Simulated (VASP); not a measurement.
# AlC (P1) in VASP: single point with r2SCAN

Aim: the single point of AlC with r2SCAN.

Everything below comes from runs of VASP 6.6.1. Logs are shortened: lines on timing, memory, paths and dates and some standing lists are left out, and cuts for length are marked.

## 1. The cell of the first run

The typed cell holds 2 atoms: a = 3.358 Å, b = 3.382 Å, c = 3.368 Å, α = 60.16°, β = 60.44°, γ = 60.12°.

## 2. Single point, r2SCAN

The input, POSCAR:

```
AlC
1.0
   -0.0040670000      2.3662710000      2.3830470000
    2.3926020000     -0.0119630000      2.3909440000
    2.3904640000      2.3720290000     -0.0098250000
Al C
1 1
Direct
    0.9933730000      0.0292780000      0.9760070000
    0.1866700000      0.2619260000      0.2732630000
```

The input, INCAR.step1:

```
SYSTEM = AlC
ALGO = Normal
EDIFF = 1E-5
ENCUT = 660
GGA = PE
GGA_COMPAT = .False.
ISMEAR = -1
LASPH = .True.
LCHARG = .False.
LREAL = .False.
LWAVE = .True.
NBANDS = 10
NELM = 120
PREC = Accurate
SIGMA = 0.1
```

The input, INCAR.step2:

```
SYSTEM = AlC
ALGO = Normal
EDIFF = 1E-6
ENCUT = 660
GGA_COMPAT = .False.
ISIF = 2
ISMEAR = -1
ISTART = 1
LASPH = .True.
LCHARG = .False.
LMIXTAU = .True.
LREAL = .False.
LWAVE = .False.
METAGGA = R2SCAN
NBANDS = 10
NELM = 120
PREC = Accurate
SIGMA = 0.1
```

The input, KPOINTS:

```
Automatic mesh
0
Gamma
  6 6 6
  0.5 0 0.5
```

Potentials or basis: VASP PAW PBE potentials, release 64 (Al, C).

Run with:

```bash
$ cat potpaw_PBE.64/Al/POTCAR potpaw_PBE.64/C/POTCAR > POTCAR
$ cp INCAR.step1 INCAR
$ mpirun -np 1 vasp_std > vasp.out
$ cp INCAR.step2 INCAR
$ mpirun -np 1 vasp_std > vasp.out
```

OUTCAR:

```text
SYSTEM = AlC
   EDIFF = 1E-6
   ENCUT = 660
   ISIF = 2
   ISMEAR = -1
   ISTART = 1
   LASPH = .True.
   LREAL = .False.
   METAGGA = R2SCAN
   NELM = 120
   PREC = Accurate

 ion  position               nearest neighbor table
   1  0.993  0.029  0.976-   2 1.94   2 1.99   2 2.13   2 2.22
   2  0.187  0.262  0.273-   1 1.94   1 1.99   1 2.13   1 2.22

  LATTYP: Found a triclinic cell.
 ALAT       =     3.3676306571
 B/A-ratio  =     1.0052201594
 C/A-ratio  =     1.0044151266
 COS(alpha) =     0.0006871181
 COS(beta)  =     0.4975469584
 COS(gamma) =     0.5053630400

  Lattice vectors:

 A1 = (  -2.3904640000,  -2.3720290000,   0.0098250000)
 A2 = (  -2.3945310000,  -0.0057580000,   2.3928720000)
 A3 = (  -2.3926020000,   0.0119630000,  -2.3909440000)

Analysis of symmetry for initial positions (statically):
=====================================================================
 Subroutine PRICEL returns:
 Original cell was already a primitive cell.

 Routine SETGRP: Setting up the symmetry group for a
 triclinic supercell.

 Subroutine GETGRP returns: Found  1 space group operations
 (whereof  1 operations were pure point group operations)
 out of a pool of  2 trial point group operations.

The static configuration has the point symmetry C_1 .

Analysis of symmetry for dynamics (positions and initial velocities):
=====================================================================
 Subroutine PRICEL returns:
 Original cell was already a primitive cell.

 Routine SETGRP: Setting up the symmetry group for a
 triclinic supercell.

 Subroutine GETGRP returns: Found  1 space group operations
 (whereof  1 operations were pure point group operations)
 out of a pool of  2 trial point group operations.

The dynamic configuration has the point symmetry C_1 .

 Subroutine INISYM returns: Found  1 space group operations
 (whereof  1 operations are pure point group operations),
 and found     1 'primitive' translations

----------------------------------------------------------------------------------------

                                     Primitive cell

  volume of cell :      27.1957

  direct lattice vectors                    reciprocal lattice vectors
    -0.004067000  2.366271000  2.383047000    -0.208535301  0.211024732  0.209735764
     2.392602000 -0.011963000  2.390944000     0.208705704 -0.209464753  0.208346364
     2.390464000  2.372029000 -0.009825000     0.209081669  0.210011121 -0.208175873

  length of vectors
[... 88 lines left out ...]
   ISIF   =      2    stress and relaxation
   ISYM   =      2    0-nonsym 1-usesym 2-fastsym
   POTIM  = 0.5000    time-step for ionic-motion
   TEBEG  =    0.0;   TEEND  =   0.0 temperature during run
   PSTRESS=    0.0 pullay stress
   NELECT =       7.0000    total number of electrons
   NUPDOWN=      -1.0000    fix difference up-down
   EMIN   =  10.00;   EMAX   =-10.00  energy-range for DOS
   EFERMI =   0.00;   METHOD = LEGACY
   ISMEAR =    -1;   SIGMA  =   0.10  broadening in eV -4-tet -1-fermi 0-gaus
   EFERMI_NEDOS =   21; number of points for ismear=-14 and -15
   IALGO  =     38    algorithm
   IMIX   =      4    mixing-type and parameters
     AMIX     =   0.40;   BMIX     =  1.00
     AMIX_MAG =   1.60;   BMIX_MAG =  1.00
  volume/ion in A,a.u.               =      13.60        91.76
  Fermi-wavevector in a.u.,A,eV,Ry     =   1.041375  1.967914 14.755006  1.084462
  Thomas-Fermi vector in A             =   2.175993
   LORBIT       =      0    0 simple, 1 ext, 2 COOP (PROOUT), +10 PAW based schemes
   METAGGA = R2SCAN    functional components
   LHFCALC =     F    Hartree Fock is set to
   AEXX    =    0.0000 exact exchange contribution
   IVDW    =     0    specifies the selected vdW correction
   LEPSILON=     F    determine dielectric tensor
   LRPA    =     F    only Hartree local field effects (RPA)
 non-spin polarized calculation
  energy-cutoff  :      660.00
  volume of cell :       27.20
 maximum number of plane-waves:      1058
   NGX = 15   NGY = 15   NGZ = 15

 number of electron       7.0000000 magnetization

 Free energy of the ion-electron system (eV)
  ---------------------------------------------------
  ext. energy  EPLUGINS =         0.00000000
  ---------------------------------------------------
  free energy    TOTEN  =       -15.40821537 eV

  energy without entropy =      -15.36094447  energy(sigma->0) =      -15.38457992

 E-fermi :   4.1556     XC(G=0): -10.4525

 val. band max:        4.1349196112   @ k =  -0.0833   0.1667   0.2500
 cond. band min:       4.1681501412   @ k =  -0.2500  -0.1667   0.4167
 fundamental gap:      0.0332305301
 Fermi energy:         4.1556346937

 k-point     1 :       0.0833    0.0000    0.0833
  band No.  band energies     occupation
      1      -8.1367      2.00000
      2       4.2582      0.52767
      3       4.8566      0.00180
      4       5.2030      0.00006
      5      10.1822      0.00000
      6      13.6619      0.00000
      7      14.5283      0.00000
      8      14.7618      0.00000
      9      17.8446      0.00000
     10      19.6509      0.00000
[... 287 lines left out ...]
 k-point    24 :      -0.0833    0.5000    0.0833
  band No.  band energies     occupation
      1      -5.8224      2.00000
      2      -0.6953      2.00000
      3       3.3272      1.99950
      4       4.1266      1.14409
      5      11.5370      0.00000
      6      12.2202      0.00000
      7      14.5393      0.00000
      8      15.5939      0.00000
      9      19.9941      0.00000
     10      20.9982      0.00000

 [... further k-points ...]

------------------------ aborting loop because EDIFF is reached ----------------------------------------

  FORCE on cell =-STRESS in cart. coord.  units (eV):
  Direction    XX          YY          ZZ          XY          YZ          ZX
  --------------------------------------------------------------------------------------
  -------------------------------------------------------------------------------------
  Total       -1.3342735     -1.3041217     -1.8323359      1.6254379     -0.4578945     -0.2194696
  in kB      -78.6058060    -76.8294805   -107.9480655     95.7591193    -26.9758529    -12.9295719
  external PRESSURE =     -87.7944507 kB  Pullay stress =       0.0000000 kB

 VOLUME and BASIS-vectors are now :
 -----------------------------------------------------------------------------
  energy-cutoff  :      660.00
  volume of cell :       27.20
      direct lattice vectors                 reciprocal lattice vectors
    -0.004067000  2.366271000  2.383047000    -0.208535301  0.211024732  0.209735764
     2.392602000 -0.011963000  2.390944000     0.208705704 -0.209464753  0.208346364
     2.390464000  2.372029000 -0.009825000     0.209081669  0.210011121 -0.208175873

 POSITION                                       TOTAL-FORCE (eV/Angst)
 -----------------------------------------------------------------------------------
      2.39912      4.66536      2.42767         0.288367      0.236885     -0.934827
      1.27915      1.08677      1.06841        -0.288367     -0.236885      0.934827
 -----------------------------------------------------------------------------------
    total drift:                               -0.001307      0.000235      0.002543

  FREE ENERGIE OF THE ION-ELECTRON SYSTEM (eV)
  ---------------------------------------------------
  free  energy   TOTEN  =       -15.4082153748 eV

  energy  without entropy=      -15.3609444745  energy(sigma->0) =      -15.38457992
```

OSZICAR.step1:

```text
N       E                     dE             d eps       ncg     rms          rms(c)
DAV:   1     0.699935612503E+01    0.69994E+01   -0.32106E+03  2168   0.624E+02
DAV:   2    -0.118888890063E+02   -0.18888E+02   -0.18385E+02  2782   0.101E+02
DAV:   3    -0.127180460348E+02   -0.82916E+00   -0.81646E+00  2534   0.192E+01
DAV:   4    -0.127243454127E+02   -0.62994E-02   -0.62974E-02  2428   0.202E+00
DAV:   5    -0.127244332626E+02   -0.87850E-04   -0.87849E-04  2488   0.232E-01    0.556E+00
DAV:   6    -0.116106237751E+02    0.11138E+01   -0.43260E+00  2284   0.871E+00    0.185E+00
DAV:   7    -0.115902779078E+02    0.20346E-01   -0.21941E-01  2418   0.260E+00    0.110E+00
DAV:   8    -0.115909634712E+02   -0.68556E-03   -0.12841E-02  2310   0.853E-01    0.182E-01
DAV:   9    -0.115907672195E+02    0.19625E-03   -0.14788E-03  2466   0.198E-01    0.730E-02
DAV:  10    -0.115908252285E+02   -0.58009E-04   -0.16712E-04  2374   0.795E-02    0.205E-02
DAV:  11    -0.115908328037E+02   -0.75752E-05   -0.23348E-05  2272   0.295E-02
   1 F= -.11590833E+02 E0= -.11566031E+02  d E =-.496028E-01
```

Wall time 94 s (1 thread of Intel Xeon 8481C, shared host); peak memory 0.19 GiB.

What came out:

| Item | Value |
| --- | --- |
| Free energy | -15.4082 eV |
| Pressure | -8.8 GPa |
| Largest force | 1.007 eV/Å |
| Band gap on the k mesh | zero (an odd number of electrons rules out a gap without spin polarisation) |

Forces on the atoms (eV/Å):
```
Al   0.288  0.237 -0.935
C   -0.288 -0.237  0.935
```

Caveat: the k points lie up to 0.38 Å⁻¹ apart, too coarse for converged energies and pressures of a metal; the PAW data sets were made with another functional, which shifts forces and pressure a little; an odd number of electrons without spin polarisation forces a metal; a magnetic or distorted state may lie lower.

The gap in the log of VASP goes by the Fermi energy; the results here count the filled bands.